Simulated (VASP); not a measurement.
Crystal: Cr.

```
CELL_PARAMETERS angstrom
4.07706 0.00000 0.00000
-2.03853 3.53084 0.00000
0.00000 0.00000 2.49924
ATOMIC_POSITIONS crystal
Cr 0.00000 0.00000 0.00000
Cr 0.33333 0.66667 0.50000
Cr 0.66667 0.33333 0.50000
```

```yaml
Program: VASP 6.6.1
Task: relaxation of cell and atoms
Functional: PBEsol
Potentials_or_basis: VASP PAW PBE potentials, release 64 (Cr_pv)
Cutoff: 600 eV
k_mesh: 9 × 9 × 13
Occupations: fermi-dirac, width 0.1 eV
Spin: no spin polarisation
```

At the start: pressure -10.4 GPa; volume 11.99 Å³/atom.

Question: Where does the relaxation end?

Answer: Over 9 steps the energy falls by 133.8 meV/atom and the volume is 11.40 Å³/atom (-4.9 %); space group P6/mmm (No. 191, to 0.05 Å).

Step by step:
| step | energy change (eV) | largest force (eV/Å) | pressure (GPa) | volume (Å³) |
| --- | --- | --- | --- | --- |
| 1 | 0.0000 | 0.0000 | -10.36 | 35.98 |
| 2 | -0.2545 | 0.0000 | 19.90 | 31.98 |
| 3 | -0.2938 | 0.0000 | 10.84 | 32.89 |
| 4 | -0.2696 | 0.0000 | 4.58 | 33.91 |
| 5 | -0.3847 | 0.0000 | 6.43 | 33.40 |
| 6 | -0.3761 | 0.0000 | -6.97 | 35.18 |
| 7 | -0.4013 | 0.0000 | 0.11 | 34.19 |
| 8 | -0.4013 | 0.0000 | 0.20 | 34.17 |
| 9 | -0.4015 | 0.0000 | 0.06 | 34.20 |

Final structure:
```yaml
crystal:
  lattice:
    - [4.18268, 0.00000, 0.00000]
    - [-2.09134, 3.62231, 0.00000]
    - [0.00000, 0.00000, 2.25734]
  atoms:
    - { symbol: Cr, position: [0.00000, 0.00000, 0.00000] }
    - { symbol: Cr, position: [0.33333, 0.66667, 0.50000] }
    - { symbol: Cr, position: [0.66667, 0.33333, 0.50000] }
```

Caveat: the PAW data sets were made with another functional, which shifts forces and pressure a little; the run has no spin polarisation.

The PBEsol cell relaxation behind this (3 atoms in its input) took 3.8 min of wall time on one MPI rank of Intel Xeon 6975P-C (Granite Rapids). The command was `mpirun -np 1 vasp_std > vasp.out`. The host was shared, so the time is rough.
